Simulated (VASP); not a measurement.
Write the native input for VASP 6.6.1 that does the following.

```
Task                   : relaxation of cell and atoms
Functional             : PBE
Potentials or basis    : VASP PAW PBE potentials, release 64 (K_sv, Zr_sv)
Cutoff                 : 600 eV
k mesh                 : 3 × 3 × 6
Occupations            : gaussian, width 0.1 eV
Spin                   : no spin polarisation
Dipole correction      : no
Further INCAR settings : ALGO = Normal; EDIFF = 1e-06; IBRION = 2; EDIFFG = -0.04; NSW = 90; ISIF = 3
```

The structure of KZr2 lies in POSCAR:

```
KZr2
1.0
    5.7933079141      0.0000000000      0.0000000000
   -2.8966539571      5.0171518256      0.0000000000
    0.0000000000      0.0000000000      2.9044728256
K Zr
1 2
Direct
    0.0000000000      0.0000000000      0.0000000000
    0.3333333333      0.6666666667      0.5000000000
    0.6666666667      0.3333333333      0.5000000000
```

These files were run (other wordings do the same):

INCAR

```
SYSTEM = KZr2
PREC = Accurate
ENCUT = 600
EDIFF = 1E-6
ISMEAR = 0
SIGMA = 0.1
LREAL = .FALSE.
LASPH = .TRUE.
NELM = 60
ALGO = Normal
ISIF = 3
LWAVE = .FALSE.
LCHARG = .FALSE.
GGA = PE
IBRION = 2
NSW = 90
EDIFFG = -0.04
```

KPOINTS

```
regular mesh
0
G
  3 3 6
  0 0 0
```

Potentials or basis: VASP PAW PBE potentials, release 64 (K_sv, Zr_sv).

Run with:

```bash
$ cat potpaw_PBE.64/K_sv/POTCAR potpaw_PBE.64/Zr_sv/POTCAR > POTCAR
$ mpirun -np 1 vasp_std > vasp.out
```

Results of the run:

```yaml
Relaxed_volume: 28.56 Å³/atom
Relaxed_cell: a = 5.757 Å, b = 5.757 Å, c = 2.985 Å, α = 90.00°, β = 90.00°, γ = 120.00°
Space_group_after_relaxing_to_0.1_Å: P6/mmm (No. 191)
Energy_gained_by_relaxing: 8.0 meV/atom
Ionic_steps: 4
Pressure_after_relaxing: 0.0 GPa
Band_gap_on_the_k_mesh: zero (an odd number of electrons rules out a gap without spin polarisation)
```

Caveat: the k points lie up to 0.42 Å⁻¹ apart in the final cell, too coarse for converged energies and pressures of a metal.

It took 91 s on 1 thread of Oxide Virtual Turin-like Processor, on a shared host, peak memory 0.21 GiB.
